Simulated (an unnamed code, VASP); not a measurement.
**One calculation of Sn3Se, two programs**

```
CELL_PARAMETERS angstrom
4.91142 0.92919 0.92919
0.92919 4.91142 0.92919
0.92919 0.92919 4.91142
ATOMIC_POSITIONS crystal
Sn 0.00000 0.50000 0.50000
Sn 0.50000 0.00000 0.50000
Sn 0.50000 0.50000 0.00000
Se 0.00000 0.00000 0.00000
```

Alike in both runs: task single point; functional PBE; k mesh 12 × 12 × 12; occupations gaussian, width 0.15 eV; no spin polarisation.

|  | VASP | unnamed code |
| --- | --- | --- |
| version | VASP 6.6.1 | unnamed code |
| potentials or method | VASP PAW PBE potentials, release 64 (Sn_d, Se) | scalar-relativistic, plane waves, PAW |
| plane-wave cutoff (eV) | 520 | 420 |
| valence electrons in the cell | 48 | 58 |

The unnamed code gave:

```
gap on the k mesh at the Fermi level (eV)                     : none
pressure (GPa)                                                : 17.0
traceless stress, the component that is largest in VASP (GPa) : -9.11
```

Problem. Which values does VASP return?

Solution. gap on the k mesh at the Fermi level (eV): none; pressure (GPa): 16.9; traceless stress, the component that is largest in VASP (GPa): -9.11.

A gap of «none» marks a metal or a gap that the smearing closes. The functional is the same, so the differences come from potentials, cutoffs and numerics. VASP's potentials hold 48 valence electrons a cell and the unnamed code's 58, so a difference there can come from the potentials and not from the codes.

How long it took:

- unnamed code: 31 s of wall time on 1 thread of an Intel Xeon Platinum 8259CL (Skylake/Cascade Lake), started by `dft run input.yaml --threads 1 --pin off --max-ram 2560MiB --backend cpu --events-out ev --progress --plain --runs-dir out`.

Each run was timed once on a shared host, so it is rough. A run may also have computed things that aren't shown. The unnamed code was a development build. These times show the scale of the cost.
